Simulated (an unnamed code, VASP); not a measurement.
**Na in VASP and in the unnamed code**

Contents of INCAR:

```
  PREC = Accurate
  ENCUT = 520
  EDIFF = 1E-7
  ISMEAR = -1
  SIGMA = 0.1
  LREAL = False
  LASPH = True
  NELM = 80
  ALGO = Normal
  ISIF = 2
  LWAVE = False
  LCHARG = True
  GGA = B5
  ALDAX = 1.0
  AGGAX = 1.0
  AGGAC = 1.0
  ALDAC = 0.0
  LELF = True
  LVHAR = True
  NBANDS = 14
```

File KPOINTS:

```
Automatic mesh
0
Gamma
  11 11 6
```

POSCAR

```
Na
1.0
    3.7069258668      0.0000000000      0.0000000000
   -1.8534629334      3.2102919706      0.0000000000
    0.0000000000      0.0000000000      6.0457417698
Na
2
Direct
    0.3333333333      0.6666666667      0.2500000000
    0.6666666667      0.3333333333      0.7500000000
```

Input for the unnamed code:

```yaml
crystal:
  lattice:
    - [3.7069258668, 0.0, 0.0]
    - [-1.8534629334, 3.2102919706, 0.0]
    - [0.0, 0.0, 6.0457417698]
  atoms:
    - { symbol: Na, position: [0.3333333333, 0.6666666667, 0.25] }
    - { symbol: Na, position: [0.6666666667, 0.3333333333, 0.75] }
hamiltonian:
  xc: blyp
  pseudopotentials:
    kind: paw
    paw:
      Na: "pseudopotentials/Na.paw"
basis:
  ecutwfc: 420
  fft_grid_basis: typed
kpoints:
  mp_grid: { grid: [11, 11, 6], shift: [0, 0, 0] }
magnetization:
  spin_polarized: false
scf:
  occupations: { method: fermi_dirac, width: 0.1 }
  lower_state_search: "off"
output:
  stress: true
```

Alike in both runs: task single point; functional BLYP; k mesh 11 × 11 × 6; occupations fermi-dirac, width 0.1 eV; no spin polarisation.

|  | VASP | unnamed code |
| --- | --- | --- |
| version | VASP 6.6.1 | unnamed code |
| potentials or method | VASP PAW PBE potentials, release 64 (Na_pv) | plane waves (420 eV) with PAW, scalar-relativistic |
| plane-wave cutoff (eV) | 520 | 420 |
| valence electrons in the cell | 14 | 18 |

|  | VASP | unnamed code | unnamed code less VASP |
| --- | --- | --- | --- |
| pressure (GPa) | 0.3 | 0.3 | +0.02 |
| traceless stress, the component that is largest in VASP (GPa) | 0.11 | 0.11 | 0.000 |

VASP's potentials were made for PBE, not for BLYP. The functional is the same, so the differences come from potentials, cutoffs and numerics. VASP's potentials hold 14 valence electrons a cell and the unnamed code's 18, so a difference there can come from the potentials and not from the codes.
